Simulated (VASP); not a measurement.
# Ge54H (a cell with a defect) in VASP: notebook, part 2 of 2

VASP 6.6.1.

## 3. Single point, PBE

INCAR reads:

```
SYSTEM = Ge54H
PREC     = Accurate       ! precision mode
ENCUT    = 410            ! plane-wave cutoff, eV
EDIFF    = 1E-6           ! SCF threshold, eV
ISMEAR   = -1             ! smearing method
SIGMA    = 0.01           ! smearing width, eV
LREAL    = Auto         
LASPH    = .TRUE.         ! aspherical terms in the spheres
NELM     = 120            ! most SCF steps
ALGO     = Normal         ! electronic algorithm
ISIF     = 2              ! what is computed and relaxed
LWAVE    = .FALSE.        ! write WAVECAR
LCHARG   = .TRUE.         ! write CHGCAR
GGA      = PE             ! functional
LELF     = .TRUE.         ! ELF
LVHAR    = .TRUE.       
NBANDS   = 412            ! bands
NELECT   = 756.0        
GGA_COMPAT= .FALSE.
```

KPOINTS reads:

```
Automatic mesh
0
Gamma
  1 1 1
  0.25 0.25 0.25
```

POSCAR reads:

```
Ge54H
1.0
    0.0000000000      8.5082529600      8.5082529600
    8.5082529600      0.0000000000      8.5082529600
    8.5082529600      8.5082529600      0.0000000000
Ge H
54 1
Direct
   -0.0039647975      0.0013172504      0.0020796866
    0.0802891032      0.0836089387      0.0855363614
    0.0060337886      0.0022782585      0.3353757832
    0.1048026550      0.0776575994      0.4107617059
    0.0070942296     -0.0002587488      0.6592922808
    0.0788034868      0.0843503365      0.7527252692
   -0.0004725412      0.3330235377     -0.0004251754
    0.0783247164      0.4194465676      0.0842650663
    0.0070965215      0.3261916416      0.3328417730
    0.0787993732      0.4196210452      0.4174574988
   -0.0014193866      0.3337597640      0.6668632828
    0.0818477075      0.4170998461      0.7502045402
   -0.0046037653      0.6689307460      0.0020393141
    0.0789072684      0.7520696705      0.0851689534
   -0.0039582744      0.6689765839      0.3344141287
    0.0802848133      0.7524376074      0.4167118111
   -0.0004697792      0.6664734848      0.6661251172
    0.0783238349      0.7511594954      0.7525575497
    0.3315066575     -0.0007614372     -0.0019037398
    0.4156481379      0.0891976888      0.0718030485
    0.4062521432     -0.0248596276      0.3082176814
    0.4125775898      0.0893227439      0.4224127464
    0.3295215261      0.0001601386      0.6701761839
    0.4167335547      0.0836811627      0.7489200815
    0.3298470336      0.3376868334     -0.0019823106
    0.4141153909      0.4179086490      0.0836617697
    0.3295151206      0.3370868278      0.3332564292
    0.4167379034      0.4158205588      0.4167746912
    0.3332075355      0.3329246337      0.6660162817
    0.4153643547      0.4166992938      0.7498129205
    0.3302703873      0.6673393500      0.0004435693
    0.4151237647      0.7498507661      0.0829552205
    0.3315015448      0.6649989165      0.3323414352
    0.4156340340      0.7387171643      0.4222993271
    0.3298472099      0.6649091801      0.6707894707
    0.4141102194      0.7505602537      0.7510129906
    0.6686727025      0.0022880725     -0.0042588649
    0.7447159281      0.0849196073      0.0867957856
    0.6653872454      0.0036068509      0.3367143659
    0.7529323623      0.0839671791      0.4170656440
    0.6689896300      0.0001853494      0.6660028829
    0.7541688088      0.0846069109      0.7460438741
    0.6652815833      0.3340428421      0.0004438044
    0.7485034272      0.4175358345      0.0839792262
    0.6689937437      0.3329066511      0.3332805234
    0.7541743916      0.4129406491      0.4177067274
    0.6689017154      0.3325505263      0.6656462880
    0.7478311388      0.4181044589      0.7512043342
    0.6661864694      0.6669713544      0.0000688743
    0.7430414951      0.7534744242      0.0865838150
    0.6686627709      0.6626457895      0.3353949411
    0.7447227451      0.7536855721      0.4180247716
    0.6652784686      0.6673461081      0.6671448918
    0.7485044850      0.7508813537      0.7506351222
    0.5737206596      0.9150749909      0.2481262029
```

Potentials or basis: VASP PAW PBE potentials, release 64 (Ge_d, H).

Run with:

```sh
$ cat potpaw_PBE.64/Ge_d/POTCAR potpaw_PBE.64/H/POTCAR > POTCAR
$ mpirun -np 1 vasp_std > vasp.out
```

OUTCAR:

```text
SYSTEM = Ge54H
   PREC = Accurate
   ENCUT = 410
   EDIFF = 1E-6
   ISMEAR = -1
   LREAL = Auto
   LASPH = .TRUE.
   NELM = 120
   ISIF = 2
   GGA = PE
   NELECT = 756.0

 ion  position               nearest neighbor table
   1  0.996  0.001  0.002-  14 2.45   6 2.45   2 2.46  38 2.47
   2  0.080  0.084  0.086-   7 2.45   1 2.46   3 2.46  19 2.47
   3  0.006  0.002  0.335-   4 2.46   2 2.46  16 2.46  40 2.49
   4  0.105  0.078  0.411-   5 2.45   9 2.45   3 2.46
   5  0.007  1.000  0.659-  18 2.45   4 2.45   6 2.46  42 2.49
   6  0.079  0.084  0.753-   1 2.45  11 2.45   5 2.46  23 2.46
   7  1.000  0.333  1.000-  12 2.45   2 2.45   8 2.46  44 2.47
   8  0.078  0.419  0.084-   9 2.45  13 2.45   7 2.46  25 2.47
   9  0.007  0.326  0.333-   8 2.45   4 2.45  10 2.46  46 2.49
  10  0.079  0.420  0.417-  15 2.45  11 2.45   9 2.46  27 2.46
[... 42 lines left out ...]
  53  0.665  0.667  0.667-  52 2.45  48 2.45  54 2.46  36 2.47
  54  0.749  0.751  0.751-  41 2.45  49 2.45  53 2.46  17 2.47
  55  0.574  0.915  0.248-  21 1.65

  LATTYP: Found a face centered cubic cell.
 ALAT       =    17.0165059200

  Lattice vectors:

[... 269 lines left out ...]

 k-point     1 :       0.2500    0.2500    0.2500
  band No.  band energies     occupation
      1     -19.9205      2.00000
      2     -19.9200      2.00000
      3     -19.9176      2.00000
      4     -19.9165      2.00000
      5     -19.9137      2.00000
      6     -19.9123      2.00000
[... 1561 lines left out ...]
    389       6.0734      0.00000
    390       6.0964      0.00000
 [bands above 390 left out]

------------------------ aborting loop because EDIFF is reached ----------------------------------------

  FORCE on cell =-STRESS in cart. coord.  units (eV):
  Direction    XX          YY          ZZ          XY          YZ          ZX
  --------------------------------------------------------------------------------------
  -------------------------------------------------------------------------------------
  Total       18.6696292     19.8981329     19.8946736      2.9660650     -4.4679304      2.9521642
  in kB       24.2825951     25.8804447     25.8759453      3.8578032     -5.8111998      3.8397232
  external PRESSURE =      25.3463284 kB  Pullay stress =       0.0000000 kB

 VOLUME and BASIS-vectors are now :
 -----------------------------------------------------------------------------
  energy-cutoff  :      410.00
  volume of cell :     1231.83
      direct lattice vectors                 reciprocal lattice vectors
     0.000000000  8.508252960  8.508252960    -0.058766471  0.058766471  0.058766471
     8.508252960  0.000000000  8.508252960     0.058766471 -0.058766471  0.058766471
     8.508252960  8.508252960  0.000000000     0.058766471  0.058766471 -0.058766471

 POSITION                                       TOTAL-FORCE (eV/Angst)
 -----------------------------------------------------------------------------------
      0.02890      8.49221      8.48573         0.058667     -0.015209     -0.031734
      1.43913      1.41089      1.39449        -0.024618      0.050200      0.004945
      2.87285      2.90480      0.07072        -0.020005     -0.067761     -0.068135
      4.15560      4.38655      1.55242        -0.200430      0.107430      0.106521
     14.11548      5.66978      8.56641         0.128768     -0.096892     -0.036399
      7.12205      7.07486      1.38815        -0.055211      0.021416     -0.008093
[... 47 lines left out ...]
     12.77528     12.75506     12.75715        -0.055893      0.029690      0.013237
      9.89681      6.99248     12.66705         0.168471      0.049550      0.048851
 -----------------------------------------------------------------------------------
    total drift:                                0.003171      0.010202      0.003468

  FREE ENERGIE OF THE ION-ELECTRON SYSTEM (eV)
  ---------------------------------------------------
  free  energy   TOTEN  =      -241.7607265013 eV

  energy  without entropy=     -241.7497128078  energy(sigma->0) =     -241.75521965
```

stdout:

```text
POSCAR found type information on POSCAR GeH
 POSCAR found :  2 types and      55 ions
 scaLAPACK will be used
 LDA part: xc-table for (Slater+PW92), standard interpolation
 POSCAR, INCAR and KPOINTS ok, starting setup
 FFT: planning ... GRIDC
 FFT: planning ... GRID_SOFT
 FFT: planning ... GRID
 WAVECAR not read
 entering main loop
 the old and the new charge density differ
 old charge density:   757.00000 new  756.00000
    0.181E+01
```

Run time: 2.2 h. Hardware: 1 thread of Intel Xeon 8259CL, shared host; peak memory 1.5 GiB.

Results:

| Property | Result |
| --- | --- |
| Free energy | -241.7607 eV |
| Largest force | 0.251 eV/Å |

Forces in eV/Å, atoms in the order of the input:
```
Ge   0.059 -0.015 -0.032
Ge  -0.025  0.050  0.005
Ge  -0.020 -0.068 -0.068
Ge  -0.200  0.107  0.107
Ge   0.129 -0.097 -0.036
Ge  -0.055  0.021 -0.008
Ge   0.060 -0.027 -0.028
Ge  -0.058  0.052  0.087
Ge   0.128 -0.036 -0.096
Ge  -0.055 -0.008  0.021
Ge   0.038 -0.018 -0.018
Ge  -0.048  0.034  0.035
Ge   0.047 -0.082 -0.081
Ge  -0.060  0.030  0.029
Ge   0.059 -0.032 -0.015
Ge  -0.025  0.006  0.049
Ge   0.060 -0.028 -0.027
Ge  -0.058  0.087  0.052
Ge   0.035 -0.092 -0.005
Ge   0.031  0.067  0.081
Ge  -0.038 -0.099 -0.100
Ge  -0.084  0.090  0.089
Ge   0.041  0.006  0.007
Ge  -0.014  0.043 -0.019
Ge   0.010 -0.002 -0.101
Ge  -0.040  0.011  0.023
Ge   0.041  0.007  0.007
Ge  -0.013 -0.018  0.042
Ge   0.041 -0.030 -0.031
Ge  -0.082  0.078  0.080
Ge   0.042 -0.018 -0.016
Ge  -0.037  0.028  0.030
Ge   0.034 -0.005 -0.090
Ge   0.031  0.082  0.067
Ge   0.010 -0.100 -0.002
Ge  -0.041  0.022  0.013
Ge   0.049 -0.136 -0.045
Ge  -0.031  0.039 -0.006
Ge  -0.083 -0.083 -0.084
Ge   0.014  0.107  0.106
Ge   0.040 -0.054  0.011
Ge  -0.075  0.111 -0.034
Ge   0.069 -0.017 -0.028
Ge  -0.055  0.014  0.030
Ge   0.039  0.011 -0.053
Ge  -0.075 -0.034  0.110
Ge   0.113 -0.071 -0.071
Ge  -0.061  0.013  0.015
Ge   0.045 -0.037 -0.036
Ge  -0.132  0.087  0.087
Ge   0.050 -0.045 -0.137
Ge  -0.031 -0.005  0.039
Ge   0.070 -0.027 -0.016
Ge  -0.056  0.030  0.013
H    0.168  0.050  0.049
```

Caveat: the cell carries a net charge on a neutralising background, which shifts energy and pressure; the cell is charged against a uniform background, so pressure and absolute levels hang on convention.
